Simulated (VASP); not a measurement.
MoS2: single point with PBE

MoS2:

```
Mo S
1.0
     1.58759    0.91660    6.19394
    -1.58759    0.91660    6.19394
     0.00000   -1.83319    6.19394
Mo S
1 2
Cartesian
  0.0000 0.0000 -0.0003
  0.0000 0.0000 7.7486
  0.0000 0.0000 4.6395
```

```json
{"Program": "VASP 6.6.1", "Task": "single point", "Functional": "PBE", "Potentials or basis": "VASP PAW PBE potentials, release 64 (Mo_sv, S)", "Cutoff": "500 eV", "k mesh": "6 × 6 × 6", "Occupations": "fermi-dirac, width 0.02 eV", "Spin": "non-collinear spin, zero start, spin-orbit coupling", "Starting moments": "[[0.0, 0.0, 0.0], [0.0, 0.0, 0.0], [0.0, 0.0, 0.0]] μB", "Dipole correction": "no", "Further INCAR settings": "ALGO = Normal; EDIFF = 1e-06; NBANDS = 39"}
```

| Property | Result |
| --- | --- |
| Pressure | 2.3 GPa |
| Largest force | 0.105 eV/Å |
| Net moment | 0.00 μB per cell |
| Valence electrons inside the program's atomic spheres | Mo 12.46; S 3.71 |

Forces in eV/Å, atoms in the order of the input:
```
Mo   0.000  0.000  0.001
S    0.000  0.000  0.104
S    0.000  0.000 -0.105
```

Stress tensor (GPa, compression positive):
```
1.83 0.00 0.00
0.00 1.83 0.00
0.00 0.00 3.19
```

Moments on the atoms (μB; x, y, z):
```
Mo  0.00 0.00 0.00
S   0.00 0.00 0.00
S   0.00 0.00 0.00
```

Wall time 18 min on 1 thread of Intel(R) Xeon(R) Processor (Emerald Rapids) (shared host), peak memory 0.8 GiB.

Caveat: the k points lie up to 0.38 Å⁻¹ apart.
